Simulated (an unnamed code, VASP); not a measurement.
Si2W in VASP and in the unnamed code

```xyz
9
Lattice="4.6798 0.0000 0.0000 -2.3399 4.0528 0.0000 0.0000 0.0000 6.2120" Properties=species:S:1:pos:R:3 pbc="T T T"
Si    2.3399    2.5531    3.1060
Si   -1.0411    3.3030    5.1766
Si    1.0411    3.3030    1.0353
Si    0.0000    1.4997    3.1060
Si    3.3810    0.7499    5.1766
Si    1.2988    0.7499    1.0353
W    -1.1699    2.0264    1.0353
W     1.1699    2.0264    5.1766
W     2.3399    0.0000    3.1060
```

Alike in both runs: task single point; functional LDA; k mesh 9 × 9 × 6; occupations gaussian, width 0.03 eV; no spin polarisation.

|  | VASP | unnamed code |
| --- | --- | --- |
| version | VASP 6.6.1 | unnamed code |
| potentials or method | VASP PAW LDA potentials, release 64 (Si, W_sv), cutoff 520 eV | scalar-relativistic, plane waves, PAW |
| valence electrons in the cell | 66 | 66 |

```tsv
	VASP	unnamed code	unnamed code less VASP
gap on the k mesh at the Fermi level (eV)	0.07	0.06	-0.004
least direct gap on the mesh (eV)	0.15	0.15	-0.001
pressure (GPa)	9.6	8.8	-0.74
traceless stress, the component that is largest in VASP (GPa)	17.51	17.31	-0.201
rms of the force components (eV/Å)	1.111	1.103	-0.0077
```

LDA's correlation is that of Perdew and Zunger in VASP and of Perdew and Wang (1992) in the unnamed code. Atom by atom the forces differ by 0.008 eV/Å (rms over components).

Spin-orbit coupling is off throughout.

How long it took:

- unnamed code: 15 s of wall time on 4 threads of an Arm Neoverse N1, started by `dft run input.yaml --threads 4 --pin off --max-ram 8192MiB --backend cpu --events-out ev --progress --plain --runs-dir out`.

Each time is that of a single run on a host shared with other jobs, which can slow it. A run may also have computed things that aren't shown. The unnamed code was a development build.
